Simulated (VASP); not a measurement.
Set up this calculation in VASP 6.6.1, as the native input.

```yaml
Task: single point
Functional: PBE
Potentials_or_basis: VASP PAW PBE potentials, release 64 (Ba_sv, O, Zr_sv)
Cutoff: 600 eV
k_mesh: 4 × 4 × 4
Occupations: gaussian, width 0.1 eV
Spin: no spin polarisation
Dipole_correction: no
Further_INCAR_settings: ALGO = Normal; EDIFF = 1e-06; NBANDS = 28
```

The structure of BaZrO3 lies in POSCAR:

```
BaZrO3
1.0
    4.2272125848      0.0000000000      0.0000000000
    0.0000000000      4.2272125848      0.0000000000
    0.0000000000      0.0000000000      4.2272125848
Ba O Zr
1 3 1
Direct
    0.0000000000      0.0000000000      0.0000000000
    0.5000000000      0.5000000000      0.0000000000
    0.0000000000      0.5000000000      0.5000000000
    0.5000000000      0.0000000000      0.5000000000
    0.5000000000      0.5000000000      0.5000000000
```

One way to write it, as run:

INCAR

```
PREC = Accurate
ENCUT = 600
EDIFF = 1E-6
ISMEAR = 0
SIGMA = 0.1
LREAL = False
LASPH = True
NELM = 120
ALGO = Normal
ISIF = 2
LWAVE = False
LCHARG = False
GGA = PE
NBANDS = 28
GGA_COMPAT = False
```

KPOINTS

```
Automatic mesh
0
Gamma
  4 4 4
```

Potentials or basis: VASP PAW PBE potentials, release 64 (Ba_sv, O, Zr_sv).

Run with:

```sh
$ cat potpaw_PBE.64/Ba_sv/POTCAR potpaw_PBE.64/O/POTCAR potpaw_PBE.64/Zr_sv/POTCAR > POTCAR
$ mpirun -np 1 vasp_std > vasp.out
```

It gave:

```
Pressure               : 0.8 GPa
Band gap on the k mesh : 3.13 eV (least direct gap 3.38 eV)
```

Caveat: spin-orbit coupling is left out, which moves the levels of the heavy elements.

Wall time 86 s on 1 thread of AMD EPYC 7571 (shared host), peak memory 0.18 GiB.
